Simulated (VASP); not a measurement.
Set up this calculation in VASP 6.6.1, as the native input.

```yaml
Task: relaxation of cell and atoms
Functional: PBE
Potentials_or_basis: VASP PAW PBE potentials, release 64 (Hf_pv, H)
Cutoff: 500 eV
k_mesh: 3 × 3 × 3
Occupations: gaussian, width 0.2 eV
Spin: no spin polarisation
Dipole_correction: no
Further_INCAR_settings: ALGO = Normal; EDIFF = 1e-07; IBRION = 2; EDIFFG = -0.08; NSW = 36; ISIF = 3
```

The structure of Hf4H3 lies in POSCAR:

```
Hf4H3
1.0
    4.9957066500      0.0000000000      0.0000000000
    0.0000000000      4.9957066500      0.0000000000
    0.0000000000      0.0000000000      4.9957066500
Hf H
4 3
Direct
    0.5000000000      0.0000000000      0.0000000000
    0.0000000000      0.5000000000      0.0000000000
    0.0000000000      0.0000000000      0.5000000000
    0.0000000000      0.0000000000      0.0000000000
    0.0000000000      0.5000000000      0.5000000000
    0.5000000000      0.0000000000      0.5000000000
    0.5000000000      0.5000000000      0.0000000000
```

The cell was generated, and may not be a known phase.

One way to write it, as run:

INCAR

```
PREC     = Accurate       # precision mode
ENCUT    = 500            # plane-wave cutoff, eV
EDIFF    = 1E-7           # SCF threshold, eV
ISMEAR   = 0              # smearing method
SIGMA    = 0.2            # smearing width, eV
LREAL    = F              # projectors in reciprocal space
LASPH    = T              # aspherical terms in the spheres
NELM     = 120            # most SCF steps
ALGO     = Normal         # electronic algorithm
ISIF     = 3              # what is computed and relaxed
LWAVE    = F              # write WAVECAR
LCHARG   = F              # write CHGCAR
GGA      = PE             # functional
IBRION   = 2              # ionic algorithm
NSW      = 36             # ionic steps
EDIFFG   = -0.08          # ionic threshold
GGA_COMPAT= F            
NELMIN   = 4
```

KPOINTS

```
regular mesh
0
Gamma
  3 3 3
```

Potentials or basis: VASP PAW PBE potentials, release 64 (Hf_pv, H).

The run is started by

```console
$ cat potpaw_PBE.64/Hf_pv/POTCAR potpaw_PBE.64/H/POTCAR > POTCAR
$ mpirun -np 1 vasp_std > vasp.out
```

It gave:

```yaml
Relaxed_volume: 19.13 Å³/atom
Relaxed_cell: a = 5.116 Å, b = 5.116 Å, c = 5.116 Å, α = 90.00°, β = 90.00°, γ = 90.00°
Space_group_after_relaxing_to_0.1_Å: Pm-3m (No. 221)
Energy_gained_by_relaxing: 22.1 meV/atom
Ionic_steps: 3
Pressure_after_relaxing: 0.0 GPa
Band_gap_on_the_k_mesh: zero (an odd number of electrons rules out a gap without spin polarisation)
```

Caveat: the k points lie up to 0.41 Å⁻¹ apart in the final cell, too coarse for converged energies and pressures of a metal; spin-orbit coupling is left out, which moves the levels of the heavy elements; an odd number of electrons without spin polarisation forces a metal; a magnetic or distorted state may lie lower.

Run time: 50 s on 1 thread of Intel(R) Xeon(R) Processor (Emerald Rapids) (shared host), peak memory 0.21 GiB.
